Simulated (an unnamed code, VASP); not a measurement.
MnS in VASP and in the unnamed code

File INCAR:

```
SYSTEM = MnS
PREC = Accurate
ENCUT = 520
EDIFF = 1E-6
ISMEAR = 0
SIGMA = 0.05
LREAL = .False.
LASPH = .True.
NELM = 150
ALGO = Normal
ISIF = 2
LWAVE = .False.
LCHARG = .False.
ISPIN = 2
MAGMOM = 0.95 0.02
LORBIT = 11
LMAXMIX = 4
LDAU = .True.
LDAUTYPE = 2
LDAUL = 2 -1
LDAUU = 3 0
LDAUJ = 0 0
LDAUPRINT = 1
GGA = PE
NBANDS = 20
```

Contents of KPOINTS:

```
regular mesh
0
Gamma
  6 6 6
  0 0 0
```

POSCAR

```
MnS
1.0
    0.0000000000      2.8000000000      2.8000000000
    2.8000000000      0.0000000000      2.8000000000
    2.8000000000      2.8000000000      0.0000000000
Mn S
1 1
Direct
    0.0000000000      0.0000000000      0.0000000000
    0.7500000000      0.7500000000      0.7500000000
```

Input for the unnamed code:

```yaml
crystal:
  lattice:
    - [0.0, 2.8, 2.8]
    - [2.8, 0.0, 2.8]
    - [2.8, 2.8, 0.0]
  atoms:
    - { symbol: Mn, position: [0.0, 0.0, 0.0], spin: 1.0 }
    - { symbol: S, position: [0.75, 0.75, 0.75] }
basis:
  ecutwfc: 420
  ecutrho_ratio: 4
kpoints:
  mp_grid: { grid: [6, 6, 6] }
hamiltonian:
  xc: pbe
  hubbard:
    sites:
      - { site: 0, l: d, u_eff: 3.0, starting_ns: [{ spin: up, occupation_matrix: s0up }, { spin: down, occupation_matrix: s0down }] }
    occupation_matrices:
      s0up:
        matrix:
          - [0.97, 0.0, 0.0, 0.0, 0.0]
          - [0.0, 0.02, 0.0, 0.0, 0.0]
          - [0.0, 0.0, 0.97, 0.0, 0.0]
          - [0.0, 0.0, 0.0, 0.02, 0.0]
          - [0.0, 0.0, 0.0, 0.0, 0.97]
      s0down:
        matrix:
          - [0.02, 0.0, 0.0, 0.0, 0.0]
          - [0.0, 0.97, 0.0, 0.0, 0.0]
          - [0.0, 0.0, 0.02, 0.0, 0.0]
          - [0.0, 0.0, 0.0, 0.97, 0.0]
          - [0.0, 0.0, 0.0, 0.0, 0.02]
    ns_hold: { iters: 12 }
scf:
  occupations: { method: gaussian, width: 0.05 }
  lower_state_search: "off"
  max_iter: 150
output:
  forces: true
  stress: true
  eigenvalues: true
  populations: true
  hubbard: { sites: [{ site: 0, l: d }] }
magnetization:
  spin_polarized: true
```

Alike in both runs: task single point; functional PBE; k mesh 6 × 6 × 6; occupations gaussian, width 0.05 eV; collinear spin; Hubbard terms Mn d U = 3.0 eV.

|  | VASP | unnamed code |
| --- | --- | --- |
| version | VASP 6.6.1 | unnamed code |
| potentials or method | VASP PAW PBE potentials, release 64 (Mn_pv, S) | scalar-relativistic, plane waves, PAW |
| plane-wave cutoff (eV) | 520 | 420 |
| valence electrons in the cell | 19 | 21 |

```csv
,VASP,unnamed code,unnamed code less VASP
pressure (GPa),4.5,0.5,-4.03
"traceless stress, the component that is largest in VASP (GPa)",0.00,-0.25,-0.246
net moment per atom (μB),2.50,0.50,-1.995
size of the moment on the site where the two differ most (μB),4.53,0.86,-3.671
```

The net moments are unlike, so the other rows may belong to different states. Site moments also hang on the region over which each program counts them. The programs project onto different local orbitals, so the same U acts differently, and such runs can settle in different states. VASP's potentials hold 19 valence electrons a cell and the unnamed code's 21, so a difference there can come from the potentials and not from the codes. The unnamed code's warnings: filled band counts differ across k points, symmetry narrowed by occupation matrices.

How long it took:

- unnamed code: 34 s of wall time on 2 threads of an Arm Neoverse N1, started by `dft run input.yaml --threads 2 --pin off --max-ram 3072MiB --backend cpu --events-out ev --progress --plain --runs-dir out`.

Each run was timed once on a host shared with other jobs, which can slow it. A run may also have computed things that aren't shown. The unnamed code was a development build. These times show the scale of the cost.
